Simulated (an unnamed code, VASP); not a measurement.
TaAg2F6 in VASP and in the unnamed code

```
Ta Ag F
1.0
     0.00000    4.33956    4.33956
     4.33956    0.00000    4.33956
     4.33956    4.33956    0.00000
Ta Ag F
1 2 6
Direct
  0.00000 0.00000 0.00000
  0.25000 0.25000 0.25000
  0.75000 0.75000 0.75000
  0.77788 0.22212 0.22212
  0.22212 0.77788 0.77788
  0.22212 0.77788 0.22212
  0.77788 0.22212 0.77788
  0.22212 0.22212 0.77788
  0.77788 0.77788 0.22212
```

Change from the starting cell: ordered vacancies on the cation sites of perovskite (Fm-3m, No. 225).

Alike in both runs: functional PBE; k mesh 4 × 4 × 4; occupations gaussian, width 0.1 eV; no spin polarisation.

The unnamed code relaxed the structure, and its values are those at the end. VASP's run is a single point on that final structure, the one shown.

|  | VASP | unnamed code |
| --- | --- | --- |
| version | VASP 6.6.1 | unnamed code |
| potentials or method | VASP PAW PBE potentials, release 64 (Ta_sv_GW, Ag_sv_GW, F) | scalar-relativistic, plane waves, PAW |
| plane-wave cutoff (eV) | 700 | 420 |
| valence electrons in the cell | 93 | 93 |

|  | VASP | unnamed code | unnamed code less VASP |
| --- | --- | --- | --- |
| gap on the k mesh at the Fermi level (eV) | none | none | - |
| pressure (GPa) | 0.3 | 0.3 | -0.03 |
| rms of the force components (eV/Å) | 0.044 | 0.004 | -0.0402 |

A gap of «none» marks a metal or a gap that the smearing closes. The functional is the same, so the differences come from potentials, cutoffs and numerics.

Neither program's run includes spin-orbit coupling.

Run times:

- unnamed code: 14 s of wall time on 1 thread of an AMD EPYC 9B45 (Zen 5), started by `dft run input.yaml --threads 1 --pin off --max-ram 2048MiB --backend cpu --events-out ev --progress --plain --runs-dir out`.

Each time is that of a single run on a host shared with other jobs, which can slow it. The unnamed code's time covers its whole relaxation, of 11 steps. The unnamed code was a development build. These times show the scale of the cost.
